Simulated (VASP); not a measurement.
# ScNb (P-6m2) in VASP: further runs, part 2 of 2

VASP 6.6.1. Earlier steps stand in the parts before.

### 3 Single point, PBE, non-collinear spin, zero start, spin-orbit coupling

File INCAR:

```
SYSTEM = ScNb
PREC = Accurate
ENCUT = 500
EDIFF = 1E-6
ISMEAR = 0
SIGMA = 0.1
LREAL = .False.
LASPH = .True.
NELM = 200
ALGO = Normal
ISIF = 2
LWAVE = .False.
LCHARG = .False.
MAGMOM = 0 0 0 0 0 0
LORBIT = 11
LSORBIT = .True.
GGA_COMPAT = .False.
LORBMOM = .True.
LMAXMIX = 4
GGA = PE
NBANDS = 36
```

File KPOINTS:

```
Automatic mesh
0
Gamma
  3 3 2
  0 0 0
```

File POSCAR:

```
ScNb
1.0
    3.0656443612      0.0000000000      0.0000000000
   -1.5328221806      2.6549258957      0.0000000000
    0.0000000000      0.0000000000      5.0721940000
Sc Nb
1 1
Direct
    0.0000000000      0.0000000000      0.0000000000
    0.3333333333      0.6666666667      0.5000000000
```

Potentials or basis: VASP PAW PBE potentials, release 64 (Sc_sv, Nb_sv).

Command:

```console
> cat potpaw_PBE.64/Sc_sv/POTCAR potpaw_PBE.64/Nb_sv/POTCAR > POTCAR
> mpirun -np 1 vasp_ncl > vasp.out
```

OUTCAR:

```text
SYSTEM = ScNb
   PREC = Accurate
   ENCUT = 500
   EDIFF = 1E-6
   ISMEAR = 0
   LREAL = .False.
   LASPH = .True.
   NELM = 200
   ISIF = 2
   LORBIT = 11
   LSORBIT = .True.
   GGA = PE

 ion  position               nearest neighbor table
   1  0.000  0.000  0.000-   2 3.09   2 3.09   2 3.09   2 3.09   2 3.09   2 3.09
   2  0.333  0.667  0.500-   1 3.09   1 3.09   1 3.09   1 3.09   1 3.09   1 3.09

  LATTYP: Found a hexagonal cell.
 ALAT       =     3.0656443612
 C/A-ratio  =     1.6545278585

  Lattice vectors:

 A1 = (   3.0656443612,   0.0000000000,   0.0000000000)
 A2 = (  -1.5328221806,   2.6549258957,   0.0000000000)
 A3 = (   0.0000000000,   0.0000000000,   5.0721940000)

Analysis of symmetry for initial positions (statically):
=====================================================================
 Subroutine PRICEL returns:
 Original cell was already a primitive cell.

 Routine SETGRP: Setting up the symmetry group for a
 hexagonal supercell.

 Subroutine GETGRP returns: Found 12 space group operations
 (whereof 12 operations were pure point group operations)
 out of a pool of 24 trial point group operations.

The static configuration has the point symmetry D_3h.

Analysis of symmetry for dynamics (positions and initial velocities):
=====================================================================
 Subroutine PRICEL returns:
 Original cell was already a primitive cell.

 Routine SETGRP: Setting up the symmetry group for a
 hexagonal supercell.

 Subroutine GETGRP returns: Found 12 space group operations
 (whereof 12 operations were pure point group operations)
 out of a pool of 24 trial point group operations.

The dynamic configuration has the point symmetry D_3h.

Analysis of structural, dynamic, and magnetic symmetry:
=====================================================================
 Subroutine PRICEL returns:
 Original cell was already a primitive cell.

 Routine SETGRP: Setting up the symmetry group for a
 hexagonal supercell.

 Subroutine GETGRP returns: Found 12 space group operations
 (whereof 12 operations were pure point group operations)
 out of a pool of 24 trial point group operations.

The overall configuration has the point symmetry D_3h.

 Subroutine INISYM returns: Found 12 space group operations
 (whereof 12 operations are pure point group operations),
 and found     1 'primitive' translations

----------------------------------------------------------------------------------------

                                     Primitive cell

  volume of cell :      41.2829

  direct lattice vectors                    reciprocal lattice vectors
     3.065644361  0.000000000  0.000000000     0.326195697  0.188329174  0.000000000
    -1.532822181  2.654925896  0.000000000     0.000000000  0.376658347  0.000000000
[... 438 lines left out ...]

------------------------ aborting loop because EDIFF is reached ----------------------------------------

  FORCE on cell =-STRESS in cart. coord.  units (eV):
  Direction    XX          YY          ZZ          XY          YZ          ZX
  --------------------------------------------------------------------------------------
  -------------------------------------------------------------------------------------
  Total       -0.3052231     -0.3052231     -0.6460519      0.0000000      0.0000000      0.0000000
  in kB      -11.8456245    -11.8456245    -25.0730975      0.0000000      0.0000000      0.0000000
  external PRESSURE =     -16.2547822 kB  Pullay stress =       0.0000000 kB

 VOLUME and BASIS-vectors are now :
 -----------------------------------------------------------------------------
  energy-cutoff  :      500.00
  volume of cell :       41.28
      direct lattice vectors                 reciprocal lattice vectors
     3.065644361  0.000000000  0.000000000     0.326195697  0.188329174  0.000000000
    -1.532822181  2.654925896  0.000000000     0.000000000  0.376658347  0.000000000
     0.000000000  0.000000000  5.072194000     0.000000000  0.000000000  0.197153342

 POSITION                                       TOTAL-FORCE (eV/Angst)
 -----------------------------------------------------------------------------------
      0.00000      0.00000      0.00000        -0.000000      0.000000      0.000000
     -0.00000      1.76995      2.53610         0.000000      0.000000      0.000000
 -----------------------------------------------------------------------------------
    total drift:                                0.000000     -0.000000      0.000000

  FREE ENERGIE OF THE ION-ELECTRON SYSTEM (eV)
  ---------------------------------------------------
  free  energy   TOTEN  =       -16.2191697705 eV

  energy  without entropy=      -16.2070900031  energy(sigma->0) =      -16.21312989

 orbital moment (x)

 # of ion     p       d       tot
 ----------------------------------------
  1        -0.000  -0.000  -0.000
  2        -0.000  -0.000  -0.000
 ----------------------------------------
           -0.000  -0.000  -0.000

 orbital moment (y)

 # of ion     p       d       tot
 ----------------------------------------
  1        -0.000  -0.000  -0.000
  2         0.000   0.000   0.000
 ----------------------------------------
           -0.000   0.000   0.000

 orbital moment (z)

 # of ion     p       d       tot
 ----------------------------------------
  1         0.000  -0.000  -0.000
  2         0.000   0.000   0.000
 ----------------------------------------
            0.000  -0.000  -0.000

 Spin-Orbit-Coupling matrix elements

 Ion:    1  E_soc:     -0.0068758
 l=   1
     0.0000000    -0.0011324    -0.0011695
    -0.0011324     0.0000000    -0.0011324
    -0.0011695    -0.0011324     0.0000000
 l=   2
     0.0000000    -0.0000013     0.0000000    -0.0000013    -0.0000121
    -0.0000013     0.0000000     0.0000065     0.0000006    -0.0000013
     0.0000000     0.0000065     0.0000000     0.0000065     0.0000000
    -0.0000013     0.0000006     0.0000065     0.0000000    -0.0000013
    -0.0000121    -0.0000013     0.0000000    -0.0000013     0.0000000
 l=   3
     0.0000000     0.0000000     0.0000000     0.0000000     0.0000000     0.0000000     0.0000000
     0.0000000     0.0000000     0.0000000     0.0000000     0.0000000     0.0000000     0.0000000
     0.0000000     0.0000000     0.0000000     0.0000000     0.0000000     0.0000000     0.0000000
     0.0000000     0.0000000     0.0000000     0.0000000     0.0000000     0.0000000     0.0000000
     0.0000000     0.0000000     0.0000000     0.0000000     0.0000000     0.0000000     0.0000000
     0.0000000     0.0000000     0.0000000     0.0000000     0.0000000     0.0000000     0.0000000
     0.0000000     0.0000000     0.0000000     0.0000000     0.0000000     0.0000000     0.0000000

 Ion:    2  E_soc:     -0.1782367
 l=   1
     0.0000000    -0.0275149    -0.0267788
    -0.0275149     0.0000000    -0.0275149
    -0.0267788    -0.0275149     0.0000000
 l=   2
     0.0000000    -0.0004125     0.0000000    -0.0004125    -0.0018479
    -0.0004125     0.0000000    -0.0016966    -0.0004183    -0.0004125
     0.0000000    -0.0016966     0.0000000    -0.0016966     0.0000000
    -0.0004125    -0.0004183    -0.0016966     0.0000000    -0.0004125
    -0.0018479    -0.0004125     0.0000000    -0.0004125     0.0000000
 l=   3
     0.0000000     0.0000000     0.0000000     0.0000000     0.0000000     0.0000000     0.0000000
     0.0000000     0.0000000     0.0000000     0.0000000     0.0000000     0.0000000     0.0000000
     0.0000000     0.0000000     0.0000000     0.0000000     0.0000000     0.0000000     0.0000000
     0.0000000     0.0000000     0.0000000     0.0000000     0.0000000     0.0000000     0.0000000
     0.0000000     0.0000000     0.0000000     0.0000000     0.0000000     0.0000000     0.0000000
     0.0000000     0.0000000     0.0000000     0.0000000     0.0000000     0.0000000     0.0000000
     0.0000000     0.0000000     0.0000000     0.0000000     0.0000000     0.0000000     0.0000000

 total charge

# of ion       s       p       d       tot
------------------------------------------
    1        2.291   6.146   1.101   9.539
    2        2.206   5.978   2.396  10.580
--------------------------------------------------
tot          4.498  12.125   3.497  20.119

 magnetization (x)

# of ion       s       p       d       tot
------------------------------------------
    1       -0.000   0.000   0.000  -0.000
    2        0.000   0.000   0.000   0.000
--------------------------------------------------
tot         -0.000   0.000   0.000   0.000

 magnetization (y)

# of ion       s       p       d       tot
------------------------------------------
    1       -0.000  -0.000  -0.000  -0.000
    2        0.000  -0.000  -0.000  -0.000
--------------------------------------------------
tot          0.000  -0.000  -0.000  -0.000

 magnetization (z)

# of ion       s       p       d       tot
------------------------------------------
    1        0.000   0.000   0.000   0.000
    2        0.000  -0.000   0.000   0.000
--------------------------------------------------
tot          0.000  -0.000   0.000   0.000
```

stdout:

```text
POSCAR found type information on POSCAR ScNb
 POSCAR found :  2 types and       2 ions
 scaLAPACK will be used
 LDA part: xc-table for (Slater+PW92), standard interpolation
 POSCAR, INCAR and KPOINTS ok, starting setup
 FFT: planning ... GRIDC
 FFT: planning ... GRID_SOFT
 FFT: planning ... GRID
 WAVECAR not read
 entering main loop
```

Run time: 19 s. Hardware: 1 thread of Intel Xeon 8481C, shared host; peak memory 0.25 GiB.

What came out:

- Free energy: -16.2192 eV
- Pressure: -1.6 GPa
- Net moment: 0.00 μB per cell
- Valence electrons inside the program's atomic spheres: Sc 9.54; Nb 10.58

Stress tensor (GPa, compression positive):
```
-1.18  0.00  0.00
 0.00 -1.18  0.00
 0.00  0.00 -2.51
```

Moments on the atoms (μB; x, y, z):
```
Sc  0.00 0.00 0.00
Nb  0.00 0.00 0.00
```

Caveat: the k points lie up to 0.79 Å⁻¹ apart.
